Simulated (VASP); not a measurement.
CaSe2: single point with r2SCAN

CaSe2:

```
Ca Se
1.0
     3.46646    0.00000    0.00000
    -1.73323    3.00204    0.00000
     0.00000    0.00000   13.68838
Ca Se
2 4
Direct
  0.33333 0.66667 0.25000
  0.66666 0.33333 0.75000
  0.33333 0.66667 0.62110
  0.66666 0.33333 0.12110
  0.33333 0.66667 0.87890
  0.66667 0.33334 0.37890
```

```
Program                : VASP 6.6.1
Task                   : single point
Functional             : r2SCAN
Potentials or basis    : VASP PAW PBE potentials, release 64 (Ca_sv, Se)
Cutoff                 : 520 eV
k mesh                 : 6 × 6 × 2
Occupations            : fermi-dirac, width 0.0248 eV
Spin                   : no spin polarisation
Dipole correction      : no
Further INCAR settings : ALGO = Normal; EDIFF = 1e-06; NBANDS = 31
```

```yaml
Pressure: 14.9 GPa
Largest_force: 2.577 eV/Å
Band_gap_on_the_k_mesh: zero (bands 22 and 23 overlap by 1.41 eV)
```

Forces in eV/Å, atoms in the order of the input:
```
Ca   0.000  0.000  0.000
Ca   0.000  0.000  0.000
Se   0.000  0.000 -2.577
Se   0.000  0.000 -2.577
Se   0.000  0.000  2.577
Se   0.000  0.000  2.577
```

Stress tensor (GPa, compression positive):
```
12.12  0.00  0.00
 0.00 12.13  0.00
 0.00  0.00 20.39
```

Levels at points of the mesh, in eV from the Fermi level:
| k point | band 19 | band 20 | band 21 | band 22 | band 23 | band 24 | band 25 | band 26 |
| --- | --- | --- | --- | --- | --- | --- | --- | --- |
| (0.00, 0.00, 0.00) | 0.64 | 0.64 | 0.99 | 0.99 | 1.09 | 1.09 | 3.97 | 4.92 |
| (0.50, 0.00, 0.00) | -0.54 | -0.49 | -0.37 | -0.29 | 0.07 | 0.30 | 2.99 | 3.35 |
| (0.00, 0.50, 0.00) | -0.54 | -0.49 | -0.37 | -0.29 | 0.07 | 0.30 | 2.99 | 3.35 |
| (0.50, 0.50, 0.00) | -0.54 | -0.49 | -0.37 | -0.29 | 0.07 | 0.30 | 2.99 | 3.35 |
| (0.00, 0.00, 0.50) | 0.60 | 0.60 | 1.05 | 1.05 | 1.05 | 1.05 | 4.53 | 4.53 |
| (0.50, 0.00, 0.50) | -0.47 | -0.47 | -0.38 | -0.38 | 0.20 | 0.20 | 3.18 | 3.18 |
| (0.00, 0.50, 0.50) | -0.47 | -0.47 | -0.38 | -0.38 | 0.20 | 0.20 | 3.18 | 3.18 |
| (0.50, 0.50, 0.50) | -0.47 | -0.47 | -0.38 | -0.38 | 0.20 | 0.20 | 3.18 | 3.18 |

Run time: 7.6 min on 1 thread of Intel(R) Xeon(R) 6975P-C (Granite Rapids), on a shared host, peak memory 0.38 GiB.

Caveat: the stress differs along the axes, from 12 to 20 GPa; the PAW data sets were made with another functional, which shifts forces and pressure a little.
